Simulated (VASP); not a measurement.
GaN: elastic constants with PBEsol

GaN:

```
CELL_PARAMETERS angstrom
0.00000 2.23400 2.23400
2.23400 0.00000 2.23400
2.23400 2.23400 0.00000
ATOMIC_POSITIONS crystal
Ga 0.00000 0.00000 0.00000
N 0.25000 0.25000 0.25000
```

```json
{"Program": "VASP 6.6.1", "Task": "elastic constants", "Functional": "PBEsol", "Potentials or basis": "VASP PAW PBE potentials, release 64 (Ga_d, N)", "Cutoff": "600 eV", "k mesh": "10 × 10 × 10", "Occupations": "gaussian, width 0.01 eV", "Spin": "no spin polarisation", "Dipole correction": "no", "Ions in elastic constants": "relaxed", "Further INCAR settings": "ALGO = Normal; EDIFF = 1e-08; IBRION = 6; POTIM = 0.015; NSW = 1; ISIF = 3"}
```

The elastic constants C11, C12, C44 are 284, 163, 156 GPa. The voigt bulk modulus is 203 GPa and the highest phonon frequency at Γ, LO-TO splitting left out is 549 cm⁻¹.

Phonon frequencies in cm⁻¹ (negative: imaginary):
```csv
q point,frequencies
"(0.000, 0.000, 0.000)",0 0 0 549 549 549
```

Elastic tensor in Voigt notation (GPa, in the Cartesian axes of the cell as first typed):
```
284 163 163   0   0   0
163 284 163   0   0   0
163 163 284   0   0   0
  0   0   0 156   0   0
  0   0   0   0 156   0
  0   0   0   0   0 156
```

Clamped-ion elastic tensor (GPa):
```
284 163 163   0   0   0
163 284 163   0   0   0
163 163 284   0   0   0
  0   0   0 204   0   0
  0   0   0   0 204   0
  0   0   0   0   0 204
```

Run time: 9.4 min on 1 thread of Intel(R) Xeon(R) Platinum 8488C (Sapphire Rapids) (shared host), peak memory 0.32 GiB.

On the elastic constants: the cell is under a pressure of 3.6 GPa, the mean of the first three numbers on the first "in kB" line of OUTCAR. VASP's IBRION = 6 tables leave the pressure out of the nine constants of the upper-left block (C11, C12, …, C33). This is a convention, and it matters only for a stressed cell: the moduli and the test of stability need the slopes of stress against strain, which include it. So 3.6 GPa was added to those nine, and the others, such as C44, are unchanged. That makes C11 284 GPa in place of 281, and the Voigt bulk modulus 203 GPa in place of 200.

Caveat: the cell is under stress, which shifts elastic constants; the PAW data sets were made with another functional, which shifts forces and pressure a little.
